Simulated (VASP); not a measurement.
# Tl (R-3m) in VASP: notebook, part 2 of 2

VASP 6.6.1. The steps go on from the part before.

## (4) Single point, PBE

This run uses another cell than the first one, of 29.58 Å³/atom.

The input, INCAR:

```
SYSTEM = Tl
PREC = Accurate
ENCUT = 520
EDIFF = 1E-7
ISMEAR = -1
SIGMA = 0.05
LREAL = .False.
LASPH = .True.
NELM = 100
ALGO = Fast
ISIF = 2
LWAVE = .False.
LCHARG = .False.
GGA = PE
NBANDS = 26
```

The input, KPOINTS:

```
regular mesh
0
Gamma
  9 9 9
  0 0 0
```

The input, POSCAR:

```
Tl
1.0
    1.7690981169      1.0213892741      8.1851103096
   -1.7690981169      1.0213892741      8.1851103096
    0.0000000000     -2.0427785481      8.1851103096
Tl
3
Direct
    0.7790593400      0.7790593400      0.7790593400
    0.2209406600      0.2209406600      0.2209406600
    0.0000000000      0.0000000000      0.0000000000
```

Potentials or basis: VASP PAW PBE potentials, release 64 (Tl_d).

The run is started by

```bash
cat potpaw_PBE.64/Tl_d/POTCAR > POTCAR
mpirun -np 1 vasp_std > vasp.out
```

OUTCAR:

```text
SYSTEM = Tl
   PREC = Accurate
   ENCUT = 520
   EDIFF = 1E-7
   ISMEAR = -1
   LREAL = .False.
   LASPH = .True.
   NELM = 100
   ISIF = 2
   GGA = PE

 ion  position               nearest neighbor table
   1  0.779  0.779  0.779-   2 3.36   2 3.36   2 3.36   3 3.43   3 3.43   3 3.43
   2  0.221  0.221  0.221-   1 3.36   1 3.36   1 3.36   3 3.43   3 3.43   3 3.43
   3  0.000  0.000  0.000-   1 3.43   1 3.43   2 3.43   2 3.43   1 3.43   2 3.43

  LATTYP: Found a trigonal (rhomboedric) cell.
 ALAT       =     8.4361706346
 COS(alpha) =     0.9120485254

  Lattice vectors:

 A1 = (   1.7690981169,   1.0213892741,   8.1851103096)
 A2 = (  -1.7690981169,   1.0213892741,   8.1851103096)
 A3 = (   0.0000000000,  -2.0427785481,   8.1851103096)

Analysis of symmetry for initial positions (statically):
=====================================================================
 Subroutine PRICEL returns:
 Original cell was already a primitive cell.

 Routine SETGRP: Setting up the symmetry group for a
 trigonal (rhombohedral) supercell.

 Subroutine GETGRP returns: Found 12 space group operations
 (whereof 12 operations were pure point group operations)
 out of a pool of 12 trial point group operations.

The static configuration has the point symmetry D_3d.

Analysis of symmetry for dynamics (positions and initial velocities):
=====================================================================
 Subroutine PRICEL returns:
 Original cell was already a primitive cell.

 Routine SETGRP: Setting up the symmetry group for a
 trigonal (rhombohedral) supercell.

 Subroutine GETGRP returns: Found 12 space group operations
 (whereof 12 operations were pure point group operations)
 out of a pool of 12 trial point group operations.

The dynamic configuration has the point symmetry D_3d.

 Subroutine INISYM returns: Found 12 space group operations
 (whereof 12 operations are pure point group operations),
 and found     1 'primitive' translations

----------------------------------------------------------------------------------------
[... 115 lines left out ...]
     AMIX_MAG =   1.60;   BMIX_MAG =  1.00
  volume/ion in A,a.u.               =      29.58       199.62
  Fermi-wavevector in a.u.,A,eV,Ry     =   1.244677  2.352099 21.078433  1.549221
  Thomas-Fermi vector in A             =   2.378933
   LORBIT       =      0    0 simple, 1 ext, 2 COOP (PROOUT), +10 PAW based schemes
   GGA     = PE    functional components
   LHFCALC =     F    Hartree Fock is set to
   AEXX    =    0.0000 exact exchange contribution
   IVDW    =     0    specifies the selected vdW correction
   LEPSILON=     F    determine dielectric tensor
   LRPA    =     F    only Hartree local field effects (RPA)
 non-spin polarized calculation
 RMM-DIIS sequential band-by-band and
  energy-cutoff  :      520.00
  volume of cell :       88.74
 maximum number of plane-waves:      2437
   NGX = 31   NGY = 31   NGZ = 31

 number of electron      39.0000000 magnetization

 Free energy of the ion-electron system (eV)
  ---------------------------------------------------
  ext. energy  EPLUGINS =         0.00000000
  ---------------------------------------------------
  free energy    TOTEN  =        -6.61472505 eV

  energy without entropy =       -6.59853928  energy(sigma->0) =       -6.60663216

 E-fermi :   6.2728     XC(G=0): -10.0200

 val. band max:        6.2658339685   @ k =   0.4444  -0.0000   0.0000
 cond. band min:       6.2924436933   @ k =  -0.3333   0.2222   0.0000
 fundamental gap:      0.0266097248
 Fermi energy:         6.2727885152

 k-point     1 :       0.0000    0.0000    0.0000
  band No.  band energies     occupation
      1      -5.4579      2.00000
      2      -5.4191      2.00000
      3      -5.3575      2.00000
      4      -5.3575      2.00000
      5      -5.3111      2.00000
      6      -5.3111      2.00000
[... 685 lines left out ...]
     25      12.4819      0.00000
     26      12.8632      0.00000

 [... further k-points ...]

------------------------ aborting loop because EDIFF is reached ----------------------------------------

  FORCE on cell =-STRESS in cart. coord.  units (eV):
  Direction    XX          YY          ZZ          XY          YZ          ZX
  --------------------------------------------------------------------------------------
  -------------------------------------------------------------------------------------
  Total        0.9294411      0.9294411      1.2480099      0.0000000      0.0000000      0.0000000
  in kB       16.7808301     16.7808301     22.5325116      0.0000000      0.0000000      0.0000000
  external PRESSURE =      18.6980573 kB  Pullay stress =       0.0000000 kB

 VOLUME and BASIS-vectors are now :
 -----------------------------------------------------------------------------
  energy-cutoff  :      520.00
  volume of cell :       88.74
      direct lattice vectors                 reciprocal lattice vectors
     1.769098117  1.021389274  8.185110310     0.282629887  0.163176441  0.040724354
    -1.769098117  1.021389274  8.185110310    -0.282629887  0.163176441  0.040724354
     0.000000000 -2.042778548  8.185110310     0.000000000 -0.326352882  0.040724354

 POSITION                                       TOTAL-FORCE (eV/Angst)
 -----------------------------------------------------------------------------------
      0.00000      0.00000     19.13006         0.000000     -0.000000     -0.033186
      0.00000      0.00000      5.42527         0.000000      0.000000      0.033186
      0.00000      0.00000      0.00000         0.000000     -0.000000      0.000000
 -----------------------------------------------------------------------------------
    total drift:                                0.000000     -0.000000      0.000000

  FREE ENERGIE OF THE ION-ELECTRON SYSTEM (eV)
  ---------------------------------------------------
  free  energy   TOTEN  =        -6.6147250532 eV

  energy  without entropy=       -6.5985392761  energy(sigma->0) =       -6.60663216
```

OSZICAR:

```text
N       E                     dE             d eps       ncg     rms          rms(c)
DAV:   1     0.210596046852E+03    0.21060E+03   -0.20631E+04  4484   0.138E+03
DAV:   2    -0.190916145299E+01   -0.21251E+03   -0.20929E+03  4682   0.314E+02
DAV:   3    -0.665307126625E+01   -0.47439E+01   -0.47041E+01  5096   0.401E+01
DAV:   4    -0.668877244937E+01   -0.35701E-01   -0.35673E-01  4808   0.360E+00
DAV:   5    -0.668928123915E+01   -0.50879E-03   -0.50879E-03  4876   0.463E-01    0.348E+00
RMM:   6    -0.662594285587E+01    0.63338E-01   -0.11588E-01  4448   0.208E+00    0.240E+00
RMM:   7    -0.661640149569E+01    0.95414E-02   -0.78861E-02  4576   0.183E+00    0.731E-01
RMM:   8    -0.661472871414E+01    0.16728E-02   -0.94734E-03  4603   0.577E-01    0.585E-02
RMM:   9    -0.661472483033E+01    0.38838E-05   -0.17174E-04  4955   0.105E-01    0.186E-02
RMM:  10    -0.661472520887E+01   -0.37854E-06   -0.27917E-05  4900   0.402E-02    0.335E-03
RMM:  11    -0.661472523939E+01   -0.30525E-07   -0.52127E-06  5052   0.163E-02    0.144E-03
RMM:  12    -0.661472505261E+01    0.18679E-06   -0.10509E-06  4193   0.650E-03    0.751E-04
RMM:  13    -0.661472505324E+01   -0.63574E-09   -0.19405E-07  3097   0.262E-03
   1 F= -.66147251E+01 E0= -.66066322E+01  d E =-.161858E-01
```

Wall time 22 min (1 thread of Oxide Virtual Turin-like, shared host); peak memory 0.6 GiB.

Results:

| Quantity | Value |
| --- | --- |
| Free energy | -6.6147 eV |
| Pressure | 1.9 GPa |
| Largest force | 0.033 eV/Å |
| Band gap on the k mesh | zero (an odd number of electrons rules out a gap without spin polarisation) |

Forces on the atoms (eV/Å):
```
Tl   0.000  0.000 -0.033
Tl   0.000  0.000  0.033
Tl   0.000  0.000  0.000
```

Caveat: spin-orbit coupling is left out, which moves the levels of the heavy elements.

## (5) Single point, PBE

This run uses another cell than the first one, of 30.18 Å³/atom.

The input, INCAR:

```
PREC = Accurate
ENCUT = 520
EDIFF = 1E-6
ISMEAR = -1
SIGMA = 0.05
LREAL = False
LASPH = True
NELM = 100
ALGO = Fast
ISIF = 2
LWAVE = False
LCHARG = False
GGA = PE
NBANDS = 26
```

The input, KPOINTS:

```
regular mesh
0
Gamma
  9 9 9
```

The input, POSCAR:

```
Tl
1.0
    1.7810518452      1.0282907623      8.2404167867
   -1.7810518452      1.0282907623      8.2404167867
    0.0000000000     -2.0565815246      8.2404167867
Tl
3
Direct
    0.7790593400      0.7790593400      0.7790593400
    0.2209406600      0.2209406600      0.2209406600
    0.0000000000      0.0000000000      0.0000000000
```

The run is started by

```bash
cat potpaw_PBE.64/Tl_d/POTCAR > POTCAR
mpirun -np 1 vasp_std > vasp.out
```

Wall time 17 min (1 thread of Oxide Virtual Turin-like, shared host); peak memory 0.61 GiB.

Results (log left out):

| Item | Value |
| --- | --- |
| Free energy | -6.6328 eV |
| Pressure | 1.2 GPa |
| Largest force | 0.024 eV/Å |
| Band gap on the k mesh | zero (an odd number of electrons rules out a gap without spin polarisation) |

Forces on the atoms (eV/Å):
```
Tl   0.000  0.000 -0.024
Tl   0.000  0.000  0.024
Tl   0.000  0.000  0.000
```

Stress tensor (GPa, compression positive):
```
1.02 0.00 0.00
0.00 1.02 0.00
0.00 0.00 1.49
```

Levels at points of the mesh, in eV from the Fermi level:
| k point | band 17 | band 18 | band 19 | band 20 | band 21 | band 22 |
| --- | --- | --- | --- | --- | --- | --- |
| (0.00, 0.00, 0.00) | -7.27 | -7.12 | 0.96 | 1.05 | 7.59 | 7.59 |

Caveat: spin-orbit coupling is left out, which moves the levels of the heavy elements.

## (6) Single point, PBE

This run uses another cell than the first one, of 30.18 Å³/atom.

The input, INCAR:

```
SYSTEM = Tl
ALGO = Fast
EDIFF = 1E-6
ENCUT = 520
GGA = PE
ISIF = 2
ISMEAR = -1
LASPH = .TRUE.
LCHARG = .FALSE.
LREAL = .FALSE.
LWAVE = .FALSE.
NBANDS = 26
NELM = 60
PREC = Accurate
SIGMA = 0.05
```

The input, KPOINTS:

```
k-points
0
G
  9 9 9
  0 0 0
```

POSCAR is that of step 5.

Potentials or basis: VASP PAW PBE potentials, release 64 (Tl_d).

The run is started by

```bash
cat potpaw_PBE.64/Tl_d/POTCAR > POTCAR
mpirun -np 1 vasp_std > vasp.out
```

Wall time 25 min (1 thread of Oxide Virtual Turin-like, shared host); peak memory 0.61 GiB.

It converged, with:

```
Free energy            : -6.6328 eV
Pressure               : 1.2 GPa
Largest force          : 0.024 eV/Å
Band gap on the k mesh : zero (an odd number of electrons rules out a gap without spin polarisation)
```

Forces in eV/Å, atoms in the order of the input:
```
Tl   0.000  0.000 -0.024
Tl   0.000  0.000  0.024
Tl   0.000  0.000  0.000
```

Stress tensor (GPa, compression positive):
```
1.02 0.00 0.00
0.00 1.02 0.00
0.00 0.00 1.49
```

Levels at points of the mesh, in eV from the Fermi level:
```tsv
k point	band 17	band 18	band 19	band 20	band 21	band 22
(0.00, 0.00, 0.00)	-7.27	-7.12	0.96	1.05	7.59	7.59
```

Caveat: spin-orbit coupling is left out, which moves the levels of the heavy elements.

## (7) The runs side by side

```csv
cell,further INCAR settings,gap on the mesh (eV),pressure (GPa),largest force (eV/Å)
"a = 8.320 Å, angles 24.2°, 3 atoms",ALGO = Fast; EDIFF = 1e-06; NBANDS = 26,none,3.5,0.05
"a = 8.378 Å, angles 24.2°, 3 atoms",ALGO = Fast; EDIFF = 1e-07; NBANDS = 26,none,2.7,0.04
"a = 8.436 Å, angles 24.2°, 3 atoms",ALGO = Fast; EDIFF = 1e-07; NBANDS = 26,none,1.9,0.03
"a = 8.493 Å, angles 24.2°, 3 atoms",ALGO = Fast; EDIFF = 1e-06; NBANDS = 26,none,1.2,0.02
```

Alike in all rows: task single point; level PBE; potentials or basis VASP PAW PBE potentials, release 64 (Tl_d); no spin polarisation; k mesh 9 × 9 × 9; cutoff (eV) 520; smearing fermi-dirac 0.05 eV.

Caveats: spin-orbit coupling is left out, which moves the levels of the heavy elements; the cell stands under pressure (at least some runs).

Absolute energies hang on the potentials; compare differences alone.

The gap in the log of VASP goes by the Fermi energy; the results here count the filled bands.